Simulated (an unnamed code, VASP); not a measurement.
## AgCl: VASP beside the unnamed code

File POSCAR:

```
AgCl
1.0
    0.0000000000      2.5512980000      2.6622240000
    2.5512980000      0.0000000000      2.6622240000
    2.5512980000      2.5512980000      0.0000000000
Ag Cl
1 1
Direct
    0.5000000000      0.5000000000      0.5000000000
    0.0000000000      0.0000000000      0.0000000000
```

The input INCAR.step1:

```
SYSTEM = AgCl
PREC = Accurate
ENCUT = 550
ISMEAR = 0
SIGMA = 0.05
LREAL = .False.
LASPH = .True.
NELM = 120
NBANDS = 16
GGA = PE
ALGO = Normal
EDIFF = 1E-5
LWAVE = .True.
LCHARG = .False.
GGA_COMPAT = .False.
```

Contents of INCAR.step2:

```
SYSTEM = AgCl
PREC = Accurate
ENCUT = 550
EDIFF = 1E-6
ISMEAR = 0
SIGMA = 0.05
LREAL = .False.
LASPH = .True.
NELM = 120
ALGO = Normal
ISIF = 2
LWAVE = .False.
LCHARG = .True.
METAGGA = R2SCAN
LMIXTAU = .True.
LELF = .True.
LVHAR = .True.
NBANDS = 16
ISTART = 1
GGA_COMPAT = .False.
```

KPOINTS

```
Automatic mesh
0
Gamma
  8 8 8
  0 0 0
```

Input for the unnamed code:

```yaml
crystal:
  lattice:
    - [0.0, 2.551298, 2.662224]
    - [2.551298, 0.0, 2.662224]
    - [2.551298, 2.551298, 0.0]
  atoms:
    - { symbol: Ag, position: [0.5, 0.5, 0.5] }
    - { symbol: Cl, position: [0.0, 0.0, 0.0] }
basis:
  ecutwfc: 500
kpoints:
  mp_grid: { grid: [8, 8, 8] }
hamiltonian:
  xc: r2scan
scf:
  occupations: { method: gaussian, width: 0.05 }
output:
  forces: true
  stress: true
  eigenvalues: true
```

Change from the starting cell: strain -0.080 along x and y, -0.040 along z, atoms carried along.

Alike in both runs: task single point; functional r2SCAN; k mesh 8 × 8 × 8; occupations gaussian, width 0.05 eV; no spin polarisation.

```csv
,VASP,unnamed code
version,VASP 6.6.1,unnamed code
potentials or method,"VASP PAW PBE potentials, release 64 (Ag, Cl)","scalar-relativistic, plane waves, PAW"
plane-wave cutoff (eV),550,500
valence electrons in the cell,18,26
```

The unnamed code gave:

```
gap on the k mesh at the Fermi level (eV)                     : 1.41
least direct gap on the mesh (eV)                             : 3.88
pressure (GPa)                                                : 18.2
traceless stress, the component that is largest in VASP (GPa) : -3.72
```

Q: What did VASP give for the same quantities?

A: gap on the k mesh at the Fermi level (eV): 1.36; least direct gap on the mesh (eV): 3.86; pressure (GPa): 18.2; traceless stress, the component that is largest in VASP (GPa): -3.70.

VASP's potentials were made for PBE, not for r2SCAN. The functional is the same, so the differences come from potentials, cutoffs and numerics. VASP's potentials hold 18 valence electrons a cell and the unnamed code's 26, so a difference there can come from the potentials and not from the codes.

How long it took:

- unnamed code: 5 s of wall time on 1 thread of an Arm Neoverse V1, started by `dft run input.yaml --threads 1 --pin off --max-ram 2560MiB --backend cpu --events-out ev --progress --plain --runs-dir out`.

Each run was timed once on a shared host, so it is rough. A time includes anything else that the run computed. The unnamed code was a development build. These times show the scale of the cost.
